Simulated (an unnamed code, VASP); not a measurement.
One calculation of LiP4Ir, two programs

INCAR

```
SYSTEM = LiP4Ir
  PREC = Accurate
  ENCUT = 600
  EDIFF = 1E-7
  ISMEAR = 0
  SIGMA = 0.1
  LREAL = .False.
  LASPH = .True.
  NELM = 80
  ALGO = Normal
  ISIF = 3
  LWAVE = .False.
  LCHARG = .False.
  GGA = PE
  IBRION = 2
  NSW = 100
  EDIFFG = -0.01
```

File KPOINTS:

```
Automatic mesh
0
Gamma
  10 10 10
  0 0 0
```

The input POSCAR:

```
LiP4Ir
1.0
    0.0000000000      3.5464064976      3.5464064976
    3.5464064976      0.0000000000      3.5464064976
    3.5464064976      3.5464064976      0.0000000000
Li P Ir
1 4 1
Direct
    0.7500000000      0.7500000000      0.7500000000
    0.3750000000      0.8750000000      0.3750000000
    0.3750000000      0.3750000000      0.8750000000
    0.3750000000      0.3750000000      0.3750000000
    0.8750000000      0.3750000000      0.3750000000
    0.0000000000      0.0000000000      0.0000000000
```

Input for the unnamed code:

```yaml
crystal:
  lattice:
    - [0.0, 3.5464064976, 3.5464064976]
    - [3.5464064976, 0.0, 3.5464064976]
    - [3.5464064976, 3.5464064976, 0.0]
  atoms:
    - { symbol: Li, position: [0.75, 0.75, 0.75] }
    - { symbol: P, position: [0.375, 0.875, 0.375] }
    - { symbol: P, position: [0.375, 0.375, 0.875] }
    - { symbol: P, position: [0.375, 0.375, 0.375] }
    - { symbol: P, position: [0.875, 0.375, 0.375] }
    - { symbol: Ir, position: [0.0, 0.0, 0.0] }
basis:
  ecutwfc: 420
kpoints:
  mp_grid: { grid: [10, 10, 10] }
hamiltonian:
  xc: pbe
scf:
  occupations: { method: gaussian, width: 0.1 }
output:
  forces: true
  stress: true
  eigenvalues: true
relax:
  adjacent_minimum: "off"
  f_tol: 0.01
  max_steps: 80
  cell: { stress_tol: 0.05 }
```

Alike in both runs: task relaxation of cell and atoms; functional PBE; k mesh 10 × 10 × 10; occupations gaussian, width 0.1 eV; no spin polarisation.

```csv
,VASP,unnamed code
version,VASP 6.6.1,unnamed code
potentials or method,"VASP PAW PBE potentials, release 64 (Li_sv, P, Ir)","scalar-relativistic, plane waves, PAW"
plane-wave cutoff (eV),600,420
valence electrons in the cell,32,40
```

|  | VASP | unnamed code | unnamed code less VASP |
| --- | --- | --- | --- |
| gap on the k mesh at the Fermi level, each at its own relaxed structure (eV) | none | none | - |
| relaxed volume (Å³/atom) | 14.55 | 14.53 | -0.017 |
| relaxed length of the cell vector where the two differ most in proportion (Å) | 4.980 | 4.978 | -0.0020 |

A gap of «none» marks a metal or a gap that the smearing closes. VASP's potentials hold 32 valence electrons a cell and the unnamed code's 40, so a difference there can come from the potentials and not from the codes.

Spin-orbit coupling is off throughout. Noted on VASP's run: the cutoff is under 1.25 times that of the potentials, so the pressure is a little rough.

How long it took:

|  | unnamed code | VASP |
| --- | --- | --- |
| wall time | 58 s | not given |
| run on | 1 thread | 1 core |
| processor | Arm Neoverse V2 | Intel Xeon Platinum 8259CL (Skylake/Cascade Lake) |
| launch command | `dft run input.yaml --threads 1 --pin off --max-ram 2560MiB --backend cpu --events-out ev --progress --plain --runs-dir out` | `mpirun -np 1 vasp_std > vasp.out` |

Each run was timed once on a host shared with other jobs, which can slow it. The unnamed code's time covers its whole relaxation, of 6 steps. The unnamed code was a development build. These times show the scale of the cost.
